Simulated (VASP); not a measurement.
Input of a VASP 6.6.1 run:

INCAR

```
ALGO = Normal
EDIFF = 1E-8
ENCUT = 520
GGA = CA
ISIF = 2
ISMEAR = -1
LASPH = T
LCHARG = F
LEFG = T
LREAL = F
LWAVE = F
NBANDS = 9
NELM = 60
PREC = Accurate
SIGMA = 0.05
```

KPOINTS

```
k-points
0
Gamma
  12 12 7
```

Contents of POSCAR:

```
Mg
1.0
    3.2092715325     -0.0320927153     -0.0320927153
   -1.6324288730      2.7953570325     -0.0117467491
   -0.0521033000     -0.0521033000      5.2103300000
Mg
2
Direct
    0.3333333333      0.6666666667      0.2500000000
    0.6666666667      0.3333333333      0.7500000000
```

Potentials or basis: VASP PAW LDA potentials, release 64 (Mg).

Run with:

```console
$ cat potpaw_LDA.64/Mg/POTCAR > POTCAR
$ mpirun -np 1 vasp_std > vasp.out
```

Question: Estimate the largest force.

Answer: 0.016 eV/Å.

Question: Predict the band gap on the k mesh.

Answer: Zero (bands 2 and 3 overlap by 2.29 eV).

Question: Predict the pressure.

Answer: -2.8 GPa.

Forces on the atoms (eV/Å):
```
Mg   0.016  0.000  0.002
Mg  -0.016  0.000 -0.002
```

Caveat: the cell differs from its parent crystal (equal xy, yz and zx shear strains of -2 %); without QUAD_EFG the Cq values of the log hold for a quadrupole moment of 1 mb, not for the nuclei.

The VASP run behind this (2 atoms in its input) took 1.7 min on one MPI rank of Intel Xeon Platinum 8259CL (Skylake/Cascade Lake). The host was shared with other jobs.
